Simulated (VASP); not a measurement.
Input of a VASP 6.6.1 run:

INCAR

```
SYSTEM = GaN
  PREC = Accurate
  ENCUT = 520
  EDIFF = 1E-7
  ISMEAR = 0
  SIGMA = 0.02
  LREAL = .False.
  LASPH = .True.
  NELM = 120
  ALGO = Normal
  ISIF = 2
  LWAVE = .False.
  LCHARG = .False.
  GGA = CA
  IBRION = 2
  NSW = 60
  EDIFFG = -0.002
  GGA_COMPAT = .False.
  NELMIN = 4
```

Contents of KPOINTS:

```
regular mesh
0
Gamma
  9 9 6
  0 0 0
```

Contents of POSCAR:

```
GaN
1.0
    3.0760051598      0.0000000000      0.0000000000
   -1.5380025799      2.6638986105      0.0000000000
    0.0000000000      0.0000000000      5.2123021921
Ga N
2 2
Direct
    0.3333333333      0.6666666667      0.0003133113
    0.6666666667      0.3333333333      0.5003133113
    0.3333333333      0.6666666667      0.3766866887
    0.6666666667      0.3333333333      0.8766866887
```

Potentials or basis: VASP PAW LDA potentials, release 64 (Ga_d, N).

Launch:

```sh
$ cat potpaw_LDA.64/Ga_d/POTCAR potpaw_LDA.64/N/POTCAR > POTCAR
$ mpirun -np 1 vasp_std > vasp.out
```

**Question.** What does it give for the band gap on the k mesh?

**Answer.** 2.17 eV.

**Question.** Estimate the energy gained by relaxing.

**Answer.** 4.4 meV/atom.

Final structure:
```
Ga N
1.0
     3.07601    0.00000    0.00000
    -1.53800    2.66390    0.00000
     0.00000    0.00000    5.21230
Ga N
2 2
Direct
  0.33333 0.66667 0.00383
  0.66667 0.33333 0.50383
  0.33333 0.66667 0.37317
  0.66667 0.33333 0.87317
```

Caveat: the cell differs from its parent crystal (strained cell).

Time and hardware: the LDA relaxation behind this (4 atoms in its input) took 2.6 min of wall time on one MPI rank of virtual AMD Turin. The host was shared with other jobs, which can slow a run.
